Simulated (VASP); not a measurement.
A run of VASP 6.6.1:

Contents of INCAR:

```
SYSTEM = PbSe
ALGO = Normal ; EDIFF = 1E-6
ENCUT = 500 ; GGA_COMPAT = .FALSE.
ISIF = 2 ; ISMEAR = 0
LASPH = .TRUE. ; LCHARG = .TRUE.
LELF = .TRUE. ; LREAL = .FALSE.
LVHAR = .TRUE. ; LWAVE = .FALSE.
NBANDS = 17 ; NELM = 120
PREC = Accurate ; SIGMA = 0.01
```

The input KPOINTS:

```
k-points
0
G
  5 5 5
  0 0 0
```

Contents of POSCAR:

```
PbSe
1.0
    0.0000000000      3.0606500000      3.0606500000
    3.0606500000      0.0000000000      3.0606500000
    3.0606500000      3.0606500000      0.0000000000
Pb Se
1 1
Direct
    0.0000000000      0.0000000000      0.0000000000
    0.5000000000      0.5000000000      0.5000000000
```

Potentials or basis: VASP PAW LDA potentials, release 64 (Pb_d, Se).

Command:

```bash
$ cat potpaw_LDA.64/Pb_d/POTCAR potpaw_LDA.64/Se/POTCAR > POTCAR
$ mpirun -np 1 vasp_std > vasp.out
```

Hardware: 1 thread of Intel Xeon 8481C, with other jobs on the host.

Q: How long does it take, and how much memory?

A: Wall time 6.5 s on 1 thread of Intel Xeon 8481C (shared host), peak memory 0.15 GiB. Counts: scf iterations 11, k points 10.
